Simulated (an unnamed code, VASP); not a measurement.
**TiSe in VASP and in the unnamed code**

File INCAR:

```
SYSTEM = TiSe
ALGO = Normal
EDIFF = 1E-6
ENCUT = 500
GGA = PE
GGA_COMPAT = .False.
ISIF = 2
ISMEAR = 0
ISPIN = 2
LASPH = .True.
LCHARG = .True.
LDAU = .True.
LDAUJ = 0 0
LDAUL = 2 -1
LDAUPRINT = 1
LDAUTYPE = 2
LDAUU = 7 0
LELF = .True.
LMAXMIX = 4
LORBIT = 11
LREAL = .False.
LVHAR = .True.
LWAVE = .False.
MAGMOM = 0 0
NBANDS = 20
NELM = 200
PREC = Accurate
SIGMA = 0.05
```

The input KPOINTS:

```
k-points
0
Gamma
  6 6 6
  0 0 0
```

POSCAR

```
TiSe
1.0
    3.4034008100      0.0000000000      0.0000000000
    0.0000000000      3.4034008100      0.0000000000
    0.0000000000      0.0000000000      3.4034008100
Ti Se
1 1
Direct
    0.0000000000      0.0000000000      0.0000000000
    0.5000000000      0.5000000000      0.5000000000
```

Input for the unnamed code:

```yaml
crystal:
  lattice:
    - [3.40340081, 0.0, 0.0]
    - [0.0, 3.40340081, 0.0]
    - [0.0, 0.0, 3.40340081]
  atoms:
    - { symbol: Ti, position: [0.0, 0.0, 0.0], spin: 0.3 }
    - { symbol: Se, position: [0.5, 0.5, 0.5] }
basis:
  ecutwfc: 420
  ecutrho_ratio: 4
kpoints:
  mp_grid: { grid: [6, 6, 6] }
hamiltonian:
  xc: pbe
  hubbard:
    sites:
      - { site: 0, l: d, u_eff: 7.0, starting_ns: [{ spin: up, occupation_matrix: s0up }, { spin: down, occupation_matrix: s0down }] }
    occupation_matrices:
      s0up:
        matrix:
          - [0.02, 0.0, 0.0, 0.0, 0.0]
          - [0.0, 0.02, 0.0, 0.0, 0.0]
          - [0.0, 0.0, 0.97, 0.0, 0.0]
          - [0.0, 0.0, 0.0, 0.02, 0.0]
          - [0.0, 0.0, 0.0, 0.0, 0.02]
      s0down:
        matrix:
          - [0.02, 0.0, 0.0, 0.0, 0.0]
          - [0.0, 0.97, 0.0, 0.0, 0.0]
          - [0.0, 0.0, 0.02, 0.0, 0.0]
          - [0.0, 0.0, 0.0, 0.02, 0.0]
          - [0.0, 0.0, 0.0, 0.0, 0.02]
    ns_hold: { iters: 12 }
scf:
  occupations: { method: gaussian, width: 0.05 }
  lower_state_search: "off"
  max_iter: 150
output:
  forces: true
  stress: true
  eigenvalues: true
  populations: true
  hubbard: { sites: [{ site: 0, l: d }] }
magnetization:
  spin_polarized: true
```

Alike in both runs: task single point; functional PBE; k mesh 6 × 6 × 6; occupations gaussian, width 0.05 eV; collinear spin; Hubbard terms Ti d U = 7.0 eV.

|  | VASP | unnamed code |
| --- | --- | --- |
| version | VASP 6.6.1 | unnamed code |
| potentials or method | VASP PAW PBE potentials, release 64 (Ti_sv, Se), cutoff 500 eV | scalar-relativistic, plane waves, PAW |
| valence electrons in the cell | 18 | 28 |

The unnamed code gave:

| Item | Value |
| --- | --- |
| gap on the k mesh at the Fermi level (eV) | none |
| pressure (GPa) | 17.1 |
| traceless stress, the component that is largest in VASP (GPa) | 1.50 |
| net moment per atom (μB) | 0.00 |

Problem. Estimate VASP's values.

Solution. gap on the k mesh at the Fermi level (eV): none; pressure (GPa): -7.8; traceless stress, the component that is largest in VASP (GPa): 0.00; net moment per atom (μB): 0.00.

The programs project onto different local orbitals, so the same U acts differently, and such runs can settle in different states. A gap of «none» marks a metal or a gap that the smearing closes. VASP's potentials hold 18 valence electrons a cell and the unnamed code's 28, so a difference there can come from the potentials and not from the codes. The unnamed code's warnings: filled band counts differ across k points, seeded moment not kept, symmetry narrowed by occupation matrices.

Time and hardware:

|  | VASP | unnamed code |
| --- | --- | --- |
| wall time | not given | 7.8 s |
| run on | 1 core | 2 threads |
| processor | Intel Xeon Platinum 8488C (Sapphire Rapids) | Arm Neoverse V2 |
| launch command | `mpirun -np 1 vasp_std > vasp.out` | `dft run input.yaml --threads 2 --pin off --max-ram 3072MiB --backend cpu --events-out ev --progress --plain --runs-dir out` |

Each run was timed once on a shared host, so it is rough. A run may also have computed things that aren't shown. The unnamed code was a development build. These times show the scale of the cost.
